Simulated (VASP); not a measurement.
ZrF3: relaxation of cell and atoms with PBE

The system is ZrF3.

```xyz
4
Lattice="1.4987 -2.0639 0.0000 1.4987 2.0639 0.0000 0.0000 0.0000 8.2388" Properties=species:S:1:pos:R:3 pbc="T T T"
Zr    0.0000    0.0000    0.0000
F     1.4987    0.0000    6.1545
F     0.0000    0.0000    4.1194
F     1.4987    0.0000    2.0843
```

The cell was generated, and may not be a known phase.

```json
{
  "Program": "VASP 6.6.1",
  "Task": "relaxation of cell and atoms",
  "Functional": "PBE",
  "Potentials or basis": "VASP PAW PBE potentials, release 64 (Zr_sv, F_h)",
  "Cutoff": "1350 eV",
  "k mesh": "8 × 8 × 2",
  "Occupations": "gaussian, width 0.1 eV",
  "Spin": "no spin polarisation",
  "Dipole correction": "no",
  "Further INCAR settings": "ALGO = Normal; EDIFF = 1e-07; IBRION = 2; EDIFFG = -0.04; NSW = 90; ISIF = 3"
}
```

```
Relaxed volume                        : 10.45 Å³/atom
Relaxed cell                          : a = 3.056 Å, b = 3.056 Å, c = 4.478 Å, α = 90.00°, β = 90.00°, γ = 92.41°
Space group after relaxing (to 0.1 Å) : Cmmm (No. 65)
Pressure after relaxing               : -0.3 GPa
Largest force after relaxing          : 0.011 eV/Å
Band gap on the k mesh                : zero (an odd number of electrons rules out a gap without spin polarisation)
```

Forces in eV/Å, atoms in the order of the input:
```
Zr   0.000  0.000  0.000
F    0.000  0.000  0.011
F    0.000  0.000  0.000
F    0.000  0.000 -0.011
```

Final structure:
```cif
data_structure
_symmetry_space_group_name_H-M 'P 1'
_symmetry_Int_Tables_number 1
_cell_length_a 3.0562
_cell_length_b 3.0562
_cell_length_c 4.4783
_cell_angle_alpha 90.000
_cell_angle_beta 90.000
_cell_angle_gamma 92.408
_cell_volume 41.79
loop_
_atom_site_label
_atom_site_type_symbol
_atom_site_fract_x
_atom_site_fract_y
_atom_site_fract_z
_atom_site_occupancy
Zr1 Zr 0.00000 0.00000 0.00000 1
F1 F 0.50000 0.50000 0.76593 1
F2 F 0.00000 0.00000 0.50000 1
F3 F 0.50000 0.50000 0.23407 1
```

Levels at points of the mesh, in eV from the Fermi level:
| k point | band 12 | band 13 | band 14 | band 15 | band 16 | band 17 | band 18 | band 19 | band 20 |
| --- | --- | --- | --- | --- | --- | --- | --- | --- | --- |
| (0.00, 0.00, 0.00) | -6.06 | -5.61 | -3.77 | -3.58 | -3.43 | -3.05 | 0.59 | 2.60 | 3.74 |
| (0.50, 0.00, 0.00) | -5.76 | -4.66 | -4.37 | -3.98 | -3.66 | -0.37 | 0.22 | 1.85 | 2.81 |
| (0.50, 0.50, 0.00) | -7.48 | -5.32 | -4.03 | -3.82 | -3.53 | 1.99 | 2.17 | 2.81 | 4.31 |
| (0.00, 0.00, 0.50) | -6.34 | -6.23 | -5.14 | -3.65 | -3.42 | -3.01 | 1.17 | 2.74 | 3.06 |
| (0.50, 0.00, 0.50) | -6.42 | -6.17 | -5.98 | -4.30 | -4.06 | 0.13 | 1.16 | 2.45 | 3.08 |
| (0.50, 0.50, 0.50) | -6.99 | -6.79 | -5.03 | -3.77 | -3.62 | 2.25 | 2.86 | 4.31 | 5.01 |

Wall time 33 min on 1 thread of AMD EPYC 9R45 96-Core Processor (Zen 5) (shared host), peak memory 0.46 GiB.

Caveat: the k points lie up to 0.70 Å⁻¹ apart in the final cell, too coarse for converged energies and pressures of a metal; the volume moved by over 15 % at a fixed basis, so the end points are rough; an odd number of electrons without spin polarisation forces a metal; a magnetic or distorted state may lie lower.
